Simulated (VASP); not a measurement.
# AlH4 (P4/mmm) in VASP: relaxation of cell and atoms with PBE

Aim: the relaxation of cell and atoms of AlH4 with PBE.

Everything below comes from runs of VASP 6.6.1. Logs are shortened: lines on timing, memory, paths and dates and some standing lists are left out, and cuts for length are marked.

## Step 1: The cell of the first run

It takes space group P4/mmm (No. 123, tetragonal). Conventional cell: a = 5.399 Å, b = 5.399 Å, c = 2.663 Å, α = 90.00°, β = 90.00°, γ = 90.00°. Within 3.1 Å of Al (site symmetry 4/mmm) lie 8 H at 2.30 to 3.10 Å and 2 Al at 2.66 Å. H (site symmetry m2m) has 1 H at 0.80 Å within 1.1 Å.

The cell was generated, and may not be a known phase.

## Step 2: Relaxation of cell and atoms, PBE

Input file INCAR:

```
SYSTEM = AlH4
ALGO = Normal
EDIFF = 1E-7
EDIFFG = -0.01
ENCUT = 1230
GGA = PE
GGA_COMPAT = .FALSE.
IBRION = 2
ISIF = 3
ISMEAR = 0
LASPH = .TRUE.
LCHARG = .FALSE.
LREAL = .FALSE.
LWAVE = .FALSE.
NELM = 120
NELMIN = 4
NSW = 100
PREC = Accurate
SIGMA = 0.1
```

Input file KPOINTS:

```
k-points
0
G
  8 8 14
  0 0 0
```

Input file POSCAR:

```
AlH4
1.0
    5.3991389973      0.0000000000      0.0000000000
    0.0000000000      5.3991389973      0.0000000000
    0.0000000000      0.0000000000      2.6627963525
Al H
1 4
Direct
    0.0000000000      0.0000000000      0.0000000000
    0.4261177568      0.0000000000      0.0000000000
    0.5738822432      0.0000000000      0.0000000000
    0.0000000000      0.4261177568      0.0000000000
    0.0000000000      0.5738822432      0.0000000000
```

Potentials or basis: VASP PAW PBE potentials, release 64 (Al, H_h).

Started as:

```bash
> cat potpaw_PBE.64/Al/POTCAR potpaw_PBE.64/H_h/POTCAR > POTCAR
> mpirun -np 1 vasp_std > vasp.out
```

OUTCAR:

```text
SYSTEM = AlH4
   EDIFF = 1E-7
   EDIFFG = -0.01
   ENCUT = 1230
   GGA = PE
   IBRION = 2
   ISIF = 3
   ISMEAR = 0
   LASPH = .TRUE.
   LREAL = .FALSE.
   NELM = 120
   NELMIN = 4
   NSW = 100
   PREC = Accurate

 ion  position               nearest neighbor table
   1  0.000  0.000  0.000-
   2  0.426  0.000  0.000-   3 0.80
   3  0.574  0.000  0.000-   2 0.80
   4  0.000  0.426  0.000-   5 0.80
   5  0.000  0.574  0.000-   4 0.80

  LATTYP: Found a simple tetragonal cell.
 ALAT       =     5.3991389973
 C/A-ratio  =     0.4931890722

  Lattice vectors:

 A1 = (   5.3991389973,   0.0000000000,   0.0000000000)
 A2 = (   0.0000000000,   5.3991389973,   0.0000000000)
 A3 = (   0.0000000000,   0.0000000000,   2.6627963525)

Analysis of symmetry for initial positions (statically):
=====================================================================
 Subroutine PRICEL returns:
 Original cell was already a primitive cell.

 Routine SETGRP: Setting up the symmetry group for a
 simple tetragonal supercell.

 Subroutine GETGRP returns: Found 16 space group operations
 (whereof 16 operations were pure point group operations)
 out of a pool of 16 trial point group operations.

The static configuration has the point symmetry D_4h.

Analysis of symmetry for dynamics (positions and initial velocities):
=====================================================================
 Subroutine PRICEL returns:
 Original cell was already a primitive cell.

 Routine SETGRP: Setting up the symmetry group for a
 simple tetragonal supercell.

 Subroutine GETGRP returns: Found 16 space group operations
 (whereof 16 operations were pure point group operations)
 out of a pool of 16 trial point group operations.

The dynamic configuration has the point symmetry D_4h.

 Subroutine INISYM returns: Found 16 space group operations
 (whereof 16 operations are pure point group operations),
 and found     1 'primitive' translations

----------------------------------------------------------------------------------------

                                     Primitive cell

  volume of cell :      77.6224

  direct lattice vectors                    reciprocal lattice vectors
     5.399138997  0.000000000  0.000000000     0.185214717  0.000000000  0.000000000
     0.000000000  5.399138997  0.000000000     0.000000000  0.185214717  0.000000000
     0.000000000  0.000000000  2.662796353     0.000000000  0.000000000  0.375545054

  length of vectors
     5.399138997  5.399138997  2.662796353     0.185214717  0.185214717  0.375545054

[... 110 lines left out ...]
   LORBIT       =      0    0 simple, 1 ext, 2 COOP (PROOUT), +10 PAW based schemes
   GGA     = PE    functional components
   LHFCALC =     F    Hartree Fock is set to
   AEXX    =    0.0000 exact exchange contribution
   IVDW    =     0    specifies the selected vdW correction
   LEPSILON=     F    determine dielectric tensor
   LRPA    =     F    only Hartree local field effects (RPA)
 conjugate gradient relaxation of ions
 non-spin polarized calculation
 Gauss-broadening in eV      SIGMA  =   0.10
  energy-cutoff  :     1230.00
  volume of cell :       77.62
 maximum number of plane-waves:      7651
 NGX is ok and might be reduce to    64

--------------------------------------- Ionic step        1  -------------------------------------------

 number of electron       7.0000000 magnetization

 Free energy of the ion-electron system (eV)
  ---------------------------------------------------
  ext. energy  EPLUGINS =         0.00000000
  ---------------------------------------------------
  free energy    TOTEN  =       -15.48765720 eV

  energy without entropy =      -15.48068757  energy(sigma->0) =      -15.48417239

------------------------ aborting loop because EDIFF is reached ----------------------------------------

  FORCE on cell =-STRESS in cart. coord.  units (eV):
  Direction    XX          YY          ZZ          XY          YZ          ZX
  --------------------------------------------------------------------------------------
  -------------------------------------------------------------------------------------
  Total       -0.0109295     -0.0109295     -0.9461304      0.0000000     -0.0000000      0.0000000
  in kB       -0.2255921     -0.2255921    -19.5287583      0.0000000     -0.0000000      0.0000000
  external PRESSURE =      -6.6599808 kB  Pullay stress =       0.0000000 kB
[... 98 lines left out ...]
  FREE ENERGIE OF THE ION-ELECTRON SYSTEM (eV)
  ---------------------------------------------------
  free  energy   TOTEN  =       -15.4999543019 eV

  energy  without entropy=      -15.4932399277  energy(sigma->0) =      -15.49659711

 E-fermi :   0.0032     XC(G=0):  -6.2854

 val. band max:       -0.0401177409   @ k =   0.5000   0.2500   0.0714
 cond. band min:       0.0225726019   @ k =   0.2500   0.2500   0.0000
 fundamental gap:      0.0626903428
 Fermi energy:         0.0031592685

 k-point     1 :       0.0000    0.0000    0.0000
  band No.  band energies     occupation
      1      -9.2436      2.00000
      2      -7.6435      2.00000
      3      -4.3140      2.00000
      4      -1.5496      2.00000
      5      -1.5496      2.00000
      6       5.0909      0.00000
      7       6.2307      0.00000
[... 221 lines left out ...]
 k-point    24 :       0.5000    0.1250    0.0714
  band No.  band energies     occupation
      1      -8.5726      2.00000
      2      -8.0709      2.00000
      3      -5.4806      2.00000
      4      -0.9518      2.00000
      5       1.5064      0.00000
      6       3.5199      0.00000
      7       4.2140      0.00000

 [... further k-points ...]

[... ionic steps 4 to 19 ...]

--------------------------------------- Ionic step       20  -------------------------------------------

 number of electron       7.0000000 magnetization

------------------------ aborting loop because EDIFF is reached ----------------------------------------
[... 73 lines left out ...]
--------------------------------------- Ionic step       22  -------------------------------------------

 number of electron       7.0000000 magnetization

 Free energy of the ion-electron system (eV)
  ---------------------------------------------------
  ext. energy  EPLUGINS =         0.00000000
  ---------------------------------------------------
  free energy    TOTEN  =       -15.52856764 eV

  energy without entropy =      -15.52462531  energy(sigma->0) =      -15.52659647

 E-fermi :  -0.0342     XC(G=0):  -6.2600

 val. band max:       -0.0764856621   @ k =   0.5000   0.2500   0.0714
 cond. band min:      -0.0227861956   @ k =   0.2500   0.2500   0.0000
 fundamental gap:      0.0536994665
 Fermi energy:        -0.0342312978

 k-point     1 :       0.0000    0.0000    0.0000
  band No.  band energies     occupation
      1      -9.2421      2.00000
      2      -7.6692      2.00000
      3      -4.3801      2.00000
      4      -1.5628      2.00000
      5      -1.5628      2.00000
      6       5.0365      0.00000
      7       6.1807      0.00000
[... 262 lines left out ...]
  FREE ENERGIE OF THE ION-ELECTRON SYSTEM (eV)
  ---------------------------------------------------
  free  energy   TOTEN  =       -15.5285676376 eV

  energy  without entropy=      -15.5246253121  energy(sigma->0) =      -15.52659647

 reached required accuracy - stopping structural energy minimisation
```

It took 20 min on 1 thread of Intel Xeon Platinum 8488C (Sapphire Rapids), shared host; peak memory 0.56 GiB.

What came out:

| Property | Result |
| --- | --- |
| Free energy | -15.5286 eV |
| Relaxed volume | 14.76 Å³/atom |
| Relaxed cell | a = 5.429 Å, b = 5.429 Å, c = 2.503 Å, α = 90.00°, β = 90.00°, γ = 90.00° |
| Space group after relaxing (to 0.1 Å) | P4/mmm (No. 123) |
| Energy gained by relaxing | 8.2 meV/atom |
| Ionic steps | 22 |
| Pressure after relaxing | 0.0 GPa |
| Band gap on the k mesh | zero (an odd number of electrons rules out a gap without spin polarisation) |

Step by step:
```
step  energy change (eV)  largest force (eV/Å)  pressure (GPa)  volume (Å³)
   1              0.0000                0.1055           -0.67        77.62
   2             -0.0083                0.1145           -0.91        76.90
   3             -0.0123                0.3855           -1.20        75.94
   4             -0.0151                0.3815           -1.15        75.65
   5             -0.0230                0.3676           -1.01        74.78
   6             -0.0338                0.3340           -0.57        73.05
   7             -0.0186                0.2772            0.73        69.62
   8             -0.0349                0.3227           -0.38        72.43
   9             -0.0388                0.1604           -0.15        72.44
  10             -0.0399                0.0104            0.06        72.46
  11             -0.0399                0.0170            0.05        72.46
  12             -0.0399                0.0161            0.05        72.47
  13             -0.0401                0.0132            0.06        72.51
  14             -0.0403                0.0074            0.09        72.59
  15             -0.0405                0.0045            0.13        72.74
  16             -0.0406                0.0086            0.14        72.78
  17             -0.0407                0.0319            0.05        73.03
  18             -0.0407                0.0327            0.05        73.03
  19             -0.0407                0.0277            0.04        73.14
  20             -0.0409                0.0123            0.02        73.48
  21             -0.0408                0.0193           -0.01        74.16
  22             -0.0409                0.0016            0.01        73.78
```

Final structure:
```
Al H
1.0
     5.42889    0.00000    0.00000
     0.00000    5.42889    0.00000
     0.00000    0.00000    2.50333
Al H
1 4
Direct
  0.00000 0.00000 0.00000
  0.42641 0.00000 0.00000
  0.57359 0.00000 0.00000
  0.00000 0.42641 0.00000
  0.00000 0.57359 0.00000
```

Caveat: an odd number of electrons without spin polarisation forces a metal; a magnetic or distorted state may lie lower.

The gap in the log of VASP goes by the Fermi energy; the results here count the filled bands.